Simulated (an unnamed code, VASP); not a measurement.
One calculation of SiO2, two programs

```xyz
18
Lattice="7.2981 0.0000 0.0000 -3.6490 6.3203 0.0000 0.0000 0.0000 7.0159" Properties=species:S:1:pos:R:3 pbc="T T T"
Si    1.0966    4.8467    2.9233
Si    2.5525    1.4737    6.4313
Si    0.0000    2.9473    5.2620
Si    4.7456    1.4737    4.0926
Si    3.6490    3.3730    1.7540
Si   -1.0966    4.8467    0.5847
O     3.0564    2.4490    0.5847
O    -2.4919    4.3161    1.1693
O     4.2417    2.4490    2.9233
O     2.4919    4.3161    2.3386
O     1.1571    2.0042    5.8466
O     3.6490    1.4224    5.2620
O    -0.5927    3.8714    6.4313
O     2.3143    0.0000    0.0000
O    -1.1571    2.0042    4.6773
O     0.0000    4.8979    1.7540
O     0.5927    3.8714    4.0926
O     4.9838    0.0000    3.5080
```

Alike in both runs: functional r2SCAN; k mesh 6 × 6 × 4; occupations gaussian, width 0.02 eV; no spin polarisation.

The unnamed code relaxed the structure, and its values are those at the end. VASP's run is a single point on that final structure, the one shown.

```csv
,VASP,unnamed code
version,VASP 6.6.1,unnamed code
potentials or method,"VASP PAW PBE potentials, release 64 (Si, O)","scalar-relativistic, plane waves, PAW"
plane-wave cutoff (eV),660,500
valence electrons in the cell,96,96
```

|  | VASP | unnamed code | unnamed code less VASP |
| --- | --- | --- | --- |
| gap on the k mesh at the Fermi level (eV) | 6.37 | 6.38 | +0.003 |
| least direct gap on the mesh (eV) | 6.52 | 6.53 | +0.002 |
| pressure (GPa) | -0.1 | 0.0 | +0.14 |
| rms of the force components (eV/Å) | 0.008 | 0.000 | -0.0075 |

VASP's potentials were made for PBE, not for r2SCAN. With one functional, cell and mesh, what is left measures potentials, basis and numerics. The unnamed code's warnings: xc potential rough in thin density.

Cost of the runs:

- unnamed code: 76 s of wall time on 4 threads of a virtual AMD Turin (Zen 5), started by `dft run input.yaml --threads 4 --pin off --max-ram 10240MiB --backend cpu --events-out ev --progress --plain --runs-dir out`.

Each time is that of a single run on a shared host, so it is rough. The unnamed code's time covers its whole relaxation, of 5 steps. The unnamed code was a development build. These times show the scale of the cost.
